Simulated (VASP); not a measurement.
# Al3GaN4: single point with r2SCAN

The system is Al3GaN4.

```xyz
8
Lattice="4.2692 0.0000 0.0000 0.0000 4.2692 0.0000 0.0000 0.0000 4.2692" Properties=species:S:1:pos:R:3 pbc="T T T"
Al    2.1346    2.1346    0.0000
Al    2.1346    0.0000    2.1346
Al    0.0000    2.1346    2.1346
Ga    0.0000    0.0000    0.0000
N     3.1776    3.1776    1.0916
N     3.1776    1.0916    3.1776
N     1.0916    3.1776    3.1776
N     1.0916    1.0916    1.0916
```

This cell differs from its parent crystal: equal strain along all axes, cell held: -3.0 %, then relaxed in part.

```
Program                : VASP 6.6.1
Task                   : single point
Functional             : r2SCAN
Potentials or basis    : VASP PAW PBE potentials, release 64 (Al, Ga_d, N)
Cutoff                 : 520 eV
k mesh                 : 6 × 6 × 6
Occupations            : gaussian, width 0.02 eV
Spin                   : no spin polarisation
Dipole correction      : no
Further INCAR settings : ALGO = Normal; EDIFF = 1e-06; NBANDS = 31
```

```json
{"Pressure": "22.8 GPa", "Largest force": "0.084 eV/Å", "Band gap on the k mesh": "4.08 eV"}
```

Forces on the atoms (eV/Å):
```
Al   0.000  0.000  0.000
Al   0.000  0.000  0.000
Al   0.000  0.000  0.000
Ga   0.000  0.000  0.000
N   -0.048 -0.048  0.048
N   -0.048  0.048 -0.048
N    0.048 -0.048 -0.048
N    0.048  0.048  0.048
```

Levels at points of the mesh, in eV from the valence-band top:
```
           k point  band 19  band 20  band 21  band 22  band 23  band 24
(0.00, 0.00, 0.00)    -0.01    -0.01    -0.01     4.08     4.08     4.08
(0.50, 0.00, 0.00)    -1.37    -1.00    -1.00     6.74     6.81     7.02
(0.50, 0.50, 0.00)    -0.60    -0.55    -0.55     8.69     8.69     8.81
(0.50, 0.50, 0.50)    -0.35    -0.35    -0.35     7.03     8.62     8.62
```

Wall time 110 s on 1 thread of Intel(R) Xeon(R) Platinum 8259CL CPU @ 2.50GHz (Skylake/Cascade Lake), with other jobs on the host, peak memory 0.2 GiB.

Caveat: the cell differs from its parent crystal (equal strain along all axes, cell held: -3.0 %, then relaxed in part); the cell stands under pressure; the PAW data sets were made with another functional, which shifts forces and pressure a little. A k mesh can miss the band edges.
